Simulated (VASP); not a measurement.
Here is a VASP 6.6.1 calculation.

File INCAR:

```
PREC     = Accurate       # precision mode
ENCUT    = 500            # plane-wave cutoff, eV
EDIFF    = 1E-6           # SCF threshold, eV
ISMEAR   = 0              # smearing method
SIGMA    = 0.05           # smearing width, eV
LREAL    = False          # projectors in reciprocal space
LASPH    = True           # aspherical terms in the spheres
NELM     = 200            # most SCF steps
ALGO     = Normal         # electronic algorithm
ISIF     = 2              # what is computed and relaxed
LWAVE    = False          # write WAVECAR
LCHARG   = False          # write CHGCAR
MAGMOM   = 0 0 0 0 0 0    # initial moments
LORBIT   = 11             # projections on sites
LSORBIT  = True           # spin-orbit coupling
GGA_COMPAT= False        
LORBMOM  = True         
LMAXMIX  = 4              # l up to which the mixer works
GGA      = PS             # functional
NBANDS   = 30             # bands
```

Contents of KPOINTS:

```
regular mesh
0
Gamma
  8 8 8
```

POSCAR

```
AgI
1.0
    0.0000000000      3.2364994200      3.2364994200
    3.2364994200      0.0000000000      3.2364994200
    3.2364994200      3.2364994200      0.0000000000
Ag I
1 1
Direct
    0.0000000000      0.0000000000      0.0000000000
    0.7500000000      0.7500000000      0.7500000000
```

Potentials or basis: VASP PAW PBE potentials, release 64 (Ag, I).

Launch:

```bash
$ cat potpaw_PBE.64/Ag/POTCAR potpaw_PBE.64/I/POTCAR > POTCAR
$ mpirun -np 1 vasp_ncl > vasp.out
```

(1) Estimate the net moment.

(2) What does it give for the pressure?

## Answers

(1) 0.00 μB per cell.

(2) -0.4 GPa.

Caveat: the PAW data sets were made with another functional, which shifts forces and pressure a little.

Run time: a run of the PBEsol single point with spin-orbit coupling behind this (2 atoms in its input) took 2.2 min (wall time) on one MPI rank of Intel Xeon 6975P-C (Granite Rapids). The host was shared, so the time is rough.
